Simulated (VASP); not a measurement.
# MnCuAs (P4/nmm) in VASP: single point with PBE

Aim: the single point of MnCuAs with PBE.

All numbers are computed with VASP 6.6.1; they aren't measurements. Logs are shortened: lines on timing, memory, paths and dates and some standing lists are left out, and cuts for length are marked.

## 1. The cell of the first run

It takes space group P4/nmm (No. 129, tetragonal). The conventional cell has a = 3.479 Å, b = 3.479 Å, c = 6.451 Å, α = 90.00°, β = 90.00°, γ = 90.00°. Mn (site symmetry 4mm) has 5 As at 2.31 to 2.50 Å and 4 Cu at 2.88 Å and 4 Mn at 3.09 Å within 3.1 Å. Within 3.2 Å of Cu (site symmetry -4m2) lie 4 Cu at 2.46 Å and 4 As at 2.54 Å and 4 Mn at 2.88 Å. Within 3.1 Å of As (site symmetry 4mm) lie 5 Mn at 2.31 to 2.50 Å and 4 Cu at 2.54 Å.

## 2. Single point, PBE

Contents of INCAR:

```
PREC     = Accurate       # precision mode
ENCUT    = 520            # plane-wave cutoff, eV
EDIFF    = 1E-6           # SCF threshold, eV
ISMEAR   = 0              # smearing method
SIGMA    = 0.05           # smearing width, eV
LREAL    = False          # projectors in reciprocal space
LASPH    = True           # aspherical terms in the spheres
NELM     = 60             # most SCF steps
ALGO     = Fast           # electronic algorithm
ISIF     = 2              # what is computed and relaxed
LWAVE    = False          # write WAVECAR
LCHARG   = False          # write CHGCAR
GGA      = PE             # functional
NBANDS   = 38             # bands
```

Contents of KPOINTS:

```
Automatic mesh
0
Gamma
  10 10 6
```

Contents of POSCAR:

```
MnCuAs
1.0
    3.4791667985      0.0000000000      0.0000000000
    0.0000000000      3.4791667985      0.0000000000
    0.0000000000      0.0000000000      6.4509844858
Mn Cu As
2 2 2
Direct
    0.0000000000      0.5000000000      0.1446846079
    0.5000000000      0.0000000000      0.8553153921
    0.0000000000      0.0000000000      0.5000000000
    0.5000000000      0.5000000000      0.5000000000
    0.0000000000      0.5000000000      0.7862557256
    0.5000000000      0.0000000000      0.2137442744
```

Potentials or basis: VASP PAW PBE potentials, release 64 (Mn_pv, Cu, As).

Started as:

```
$ cat potpaw_PBE.64/Mn_pv/POTCAR potpaw_PBE.64/Cu/POTCAR potpaw_PBE.64/As/POTCAR > POTCAR
$ mpirun -np 1 vasp_std > vasp.out
```

OUTCAR:

```text
PREC = Accurate
   ENCUT = 520
   EDIFF = 1E-6
   ISMEAR = 0
   LREAL = False
   LASPH = True
   NELM = 60
   ISIF = 2
   GGA = PE

 ion  position               nearest neighbor table
   1  0.000  0.500  0.145-   5 2.31   6 2.50   6 2.50   6 2.50   6 2.50   3 2.88   4 2.88   4 2.88
                             3 2.88   2 3.09   2 3.09   2 3.09   2 3.09
   2  0.500  0.000  0.855-   6 2.31   5 2.50   5 2.50   5 2.50   5 2.50   3 2.88   3 2.88   4 2.88
                             4 2.88   1 3.09   1 3.09   1 3.09   1 3.09
   3  0.000  0.000  0.500-   4 2.46   4 2.46   4 2.46   4 2.46   5 2.54   6 2.54   6 2.54   5 2.54
                             2 2.88   1 2.88   2 2.88   1 2.88
   4  0.500  0.500  0.500-   3 2.46   3 2.46   3 2.46   3 2.46   6 2.54   6 2.54   5 2.54   5 2.54
                             1 2.88   2 2.88   2 2.88   1 2.88
   5  0.000  0.500  0.786-   1 2.31   2 2.50   2 2.50   2 2.50   2 2.50   3 2.54   4 2.54   4 2.54
                             3 2.54
   6  0.500  0.000  0.214-   2 2.31   1 2.50   1 2.50   1 2.50   1 2.50   4 2.54   4 2.54   3 2.54
                             3 2.54

  LATTYP: Found a simple tetragonal cell.
 ALAT       =     3.4791667985
 C/A-ratio  =     1.8541751113

  Lattice vectors:

 A1 = (   3.4791667985,   0.0000000000,   0.0000000000)
 A2 = (   0.0000000000,   3.4791667985,   0.0000000000)
 A3 = (   0.0000000000,   0.0000000000,   6.4509844858)

Analysis of symmetry for initial positions (statically):
=====================================================================
 Subroutine PRICEL returns:
 Original cell was already a primitive cell.

 Routine SETGRP: Setting up the symmetry group for a
 simple tetragonal supercell.

 Subroutine GETGRP returns: Found 16 space group operations
 (whereof  8 operations were pure point group operations)
 out of a pool of 16 trial point group operations.

The static configuration has the point symmetry D_2d.
 The point group associated with its full space group is D_4h.

Analysis of symmetry for dynamics (positions and initial velocities):
=====================================================================
 Subroutine PRICEL returns:
 Original cell was already a primitive cell.

 Routine SETGRP: Setting up the symmetry group for a
 simple tetragonal supercell.

 Subroutine GETGRP returns: Found 16 space group operations
 (whereof  8 operations were pure point group operations)
 out of a pool of 16 trial point group operations.

The dynamic configuration has the point symmetry D_2d.
 The point group associated with its full space group is D_4h.

 Subroutine INISYM returns: Found 16 space group operations
 (whereof  8 operations are pure point group operations),
 and found     1 'primitive' translations

----------------------------------------------------------------------------------------

                                     Primitive cell

  volume of cell :      78.0866

  direct lattice vectors                    reciprocal lattice vectors
     3.479166799  0.000000000  0.000000000     0.287425139  0.000000000  0.000000000
     0.000000000  3.479166799  0.000000000     0.000000000  0.287425139  0.000000000
     0.000000000  0.000000000  6.450984486     0.000000000  0.000000000  0.155015099

  length of vectors
     3.479166799  3.479166799  6.450984486     0.287425139  0.287425139  0.155015099

  position of ions in fractional coordinates (direct lattice)
     0.000000000  0.500000000  0.144684608
     0.500000000  0.000000000  0.855315392
     0.000000000  0.000000000  0.500000000
     0.500000000  0.500000000  0.500000000
     0.000000000  0.500000000  0.786255726
     0.500000000  0.000000000  0.213744274

  ion indices of the primitive-cell ions
   primitive index   ion index
                 1           1
                 2           2
                 3           3
                 4           4
                 5           5
                 6           6

----------------------------------------------------------------------------------------

 KPOINTS: Automatic mesh

Automatic generation of k-mesh.
 Grid dimensions read from file:
 generate k-points for:   10   10    6

 Generating k-lattice:

  Cartesian coordinates                     Fractional coordinates (reciprocal lattice)
     0.028742514  0.000000000  0.000000000     0.100000000  0.000000000  0.000000000
     0.000000000  0.028742514  0.000000000     0.000000000  0.100000000  0.000000000
     0.000000000  0.000000000  0.025835850     0.000000000  0.000000000  0.166666667

  Length of vectors
     0.028742514  0.028742514  0.025835850

  Shift w.r.t. Gamma in fractional coordinates (k-lattice)
     0.000000000  0.000000000  0.000000000

 Subroutine IBZKPT returns following result:
 ===========================================

 Found     84 irreducible k-points:

 Following reciprocal coordinates:
            Coordinates               Weight
  0.000000  0.000000  0.000000      1.000000
  0.100000  0.000000  0.000000      4.000000
  0.200000  0.000000  0.000000      4.000000
  0.300000  0.000000  0.000000      4.000000
  0.400000  0.000000  0.000000      4.000000
  0.500000  0.000000  0.000000      2.000000
[... 16 lines left out ...]
  0.100000  0.000000  0.166667      8.000000
  0.200000  0.000000  0.166667      8.000000
 [... further k-points ...]
   k-points           NKPTS =     84   k-points in BZ     NKDIM =     84   number of bands    NBANDS=     38
   number of dos      NEDOS =    301   number of ions     NIONS =      6
   total plane-waves  NPLWV =  37632
   dimension x,y,z NGX =    28 NGY =   28 NGZ =   48
   dimension x,y,z NGXF=    56 NGYF=   56 NGZF=   96
   ions per type =               2   2   2
   NGX,Y,Z   is equivalent  to a cutoff of  13.38, 13.38, 12.37 a.u.
   NGXF,Y,Z  is equivalent  to a cutoff of  26.76, 26.76, 24.74 a.u.
 SYSTEM =  unknown system
   PREC   = accura    normal or accurate (medium, high low for compatibility)
   ISTART =      0    job   : 0-new  1-cont  2-samecut
   ICHARG =      2    charge: 1-file 2-atom 10-const
   ISPIN  =      1    spin polarized calculation?
   LNONCOLLINEAR =      F non collinear calculations
   LSORBIT =      F    spin-orbit coupling
   LASPH  =      T    aspherical Exc in radial PAW
   ENCUT  =  520.0 eV  38.22 Ry    6.18 a.u.   6.47  6.47 11.99*2*pi/ulx,y,z
   NELM   =     60;   NELMIN=  2; NELMDL= -5     # of ELM steps
   EDIFF  = 0.1E-05   stopping-criterion for ELM
   LREAL  =      F    real-space projection
   EDIFFG = 0.1E-04   stopping-criterion for IOM
   NSW    =      0    number of steps for IOM
   IBRION =     -1    ionic relax: 0-MD 1-quasi-New 2-CG
   NFREE  =      0    steps in history (QN), initial steepest desc. (CG)
   ISIF   =      2    stress and relaxation
   ISYM   =      2    0-nonsym 1-usesym 2-fastsym
   POTIM  = 0.5000    time-step for ionic-motion
   TEBEG  =    0.0;   TEEND  =   0.0 temperature during run
   PSTRESS=    0.0 pullay stress
   NELECT =      58.0000    total number of electrons
   NUPDOWN=      -1.0000    fix difference up-down
   EMIN   =  10.00;   EMAX   =-10.00  energy-range for DOS
   EFERMI =   0.00;   METHOD = LEGACY
   ISMEAR =     0;   SIGMA  =   0.05  broadening in eV -4-tet -1-fermi 0-gaus
   EFERMI_NEDOS =   21; number of points for ismear=-14 and -15
   IALGO  =     68    algorithm
   IMIX   =      4    mixing-type and parameters
     AMIX     =   0.40;   BMIX     =  1.00
     AMIX_MAG =   1.60;   BMIX_MAG =  1.00
  volume/ion in A,a.u.               =      13.01        87.83
  Fermi-wavevector in a.u.,A,eV,Ry     =   1.482605  2.801716 29.907187  2.198116
  Thomas-Fermi vector in A             =   2.596370
   LORBIT       =      0    0 simple, 1 ext, 2 COOP (PROOUT), +10 PAW based schemes
   GGA     = PE    functional components
   LHFCALC =     F    Hartree Fock is set to
   AEXX    =    0.0000 exact exchange contribution
   IVDW    =     0    specifies the selected vdW correction
   LEPSILON=     F    determine dielectric tensor
   LRPA    =     F    only Hartree local field effects (RPA)
 non-spin polarized calculation
 RMM-DIIS sequential band-by-band and
 Gauss-broadening in eV      SIGMA  =   0.05
  energy-cutoff  :      520.00
  volume of cell :       78.09
 maximum number of plane-waves:      2128
 NGX is ok and might be reduce to    28
   NGX = 13   NGY = 13   NGZ = 23

 number of electron      58.0000046 magnetization

 Free energy of the ion-electron system (eV)
  ---------------------------------------------------
  ext. energy  EPLUGINS =         0.00000000
  ---------------------------------------------------
  free energy    TOTEN  =       -33.61488835 eV

  energy without entropy =      -33.59162158  energy(sigma->0) =      -33.60325497

 E-fermi :   8.8403     XC(G=0): -12.4840

 val. band max:        8.8400828922   @ k =   0.4000   0.2000   0.0000
 cond. band min:       8.8405380048   @ k =   0.3000   0.1000   0.1667
 fundamental gap:      0.0004551125
 Fermi energy:         8.8403417780

 k-point     1 :       0.0000    0.0000    0.0000
  band No.  band energies     occupation
      1     -38.8798      2.00000
      2     -38.8798      2.00000
      3     -38.8569      2.00000
      4     -38.8569      2.00000
      5     -38.7082      2.00000
      6     -38.6818      2.00000
[... 30 lines left out ...]
     37      14.7339      0.00000
     38      14.7528      0.00000

 k-point     2 :       0.1000    0.0000    0.0000
  band No.  band energies     occupation
      1     -38.8805      2.00000
      2     -38.8791      2.00000
      3     -38.8588      2.00000
      4     -38.8573      2.00000
      5     -38.7072      2.00000
      6     -38.6822      2.00000
[... 30 lines left out ...]
     37      14.2757      0.00000
     38      14.9505      0.00000
[... 859 lines left out ...]
     37      14.3108      0.00000
     38      15.1220      0.00000

 k-point    24 :       0.2000    0.0000    0.1667
  band No.  band energies     occupation
      1     -38.8823      2.00000
      2     -38.8769      2.00000
      3     -38.8639      2.00000
      4     -38.8584      2.00000
      5     -38.7046      2.00000
      6     -38.6834      2.00000
[... 30 lines left out ...]
     37      14.2884      0.00000
     38      15.4931      0.00000

 [... further k-points ...]

------------------------ aborting loop because EDIFF is reached ----------------------------------------

  FORCE on cell =-STRESS in cart. coord.  units (eV):
  Direction    XX          YY          ZZ          XY          YZ          ZX
  --------------------------------------------------------------------------------------
  -------------------------------------------------------------------------------------
  Total        0.1933843      0.1933843      0.2619239      0.0000000      0.0000000      0.0000000
  in kB        3.9678507      3.9678507      5.3741430      0.0000000      0.0000000      0.0000000
  external PRESSURE =       4.4366148 kB  Pullay stress =       0.0000000 kB

 VOLUME and BASIS-vectors are now :
 -----------------------------------------------------------------------------
  energy-cutoff  :      520.00
  volume of cell :       78.09
      direct lattice vectors                 reciprocal lattice vectors
     3.479166799  0.000000000  0.000000000     0.287425139  0.000000000  0.000000000
     0.000000000  3.479166799  0.000000000     0.000000000  0.287425139  0.000000000
     0.000000000  0.000000000  6.450984486     0.000000000  0.000000000  0.155015099

 POSITION                                       TOTAL-FORCE (eV/Angst)
 -----------------------------------------------------------------------------------
      0.00000      1.73958      0.93336         0.000000      0.000000      0.007872
      1.73958      0.00000      5.51763        -0.000000      0.000000     -0.007872
      0.00000      0.00000      3.22549         0.000000      0.000000      0.000000
      1.73958      1.73958      3.22549        -0.000000      0.000000      0.000000
      0.00000      1.73958      5.07212         0.000000      0.000000      0.016748
      1.73958      0.00000      1.37886        -0.000000      0.000000     -0.016748
 -----------------------------------------------------------------------------------
    total drift:                                0.000000      0.000000      0.000000

  FREE ENERGIE OF THE ION-ELECTRON SYSTEM (eV)
  ---------------------------------------------------
  free  energy   TOTEN  =       -33.6148883536 eV

  energy  without entropy=      -33.5916215789  energy(sigma->0) =      -33.60325497
```

Wall time 4.5 min (1 thread of Intel Xeon Platinum 8259CL at 2.50GHz (Skylake/Cascade Lake), shared host); peak memory 0.35 GiB.

Results:

```yaml
Free_energy: -33.6149 eV
Pressure: 0.4 GPa
Largest_force: 0.017 eV/Å
Band_gap_on_the_k_mesh: zero (bands 29 and 30 overlap by 0.86 eV)
```

Forces in eV/Å, atoms in the order of the input:
```
Mn   0.000  0.000  0.008
Mn   0.000  0.000 -0.008
Cu   0.000  0.000  0.000
Cu   0.000  0.000  0.000
As   0.000  0.000  0.017
As   0.000  0.000 -0.017
```

Stress tensor (GPa, compression positive):
```
0.40 0.00 0.00
0.00 0.40 0.00
0.00 0.00 0.54
```

Caveat: the run has no spin polarisation. Spin polarisation is off, so any magnetic state and its effect on volume and gap are missing.
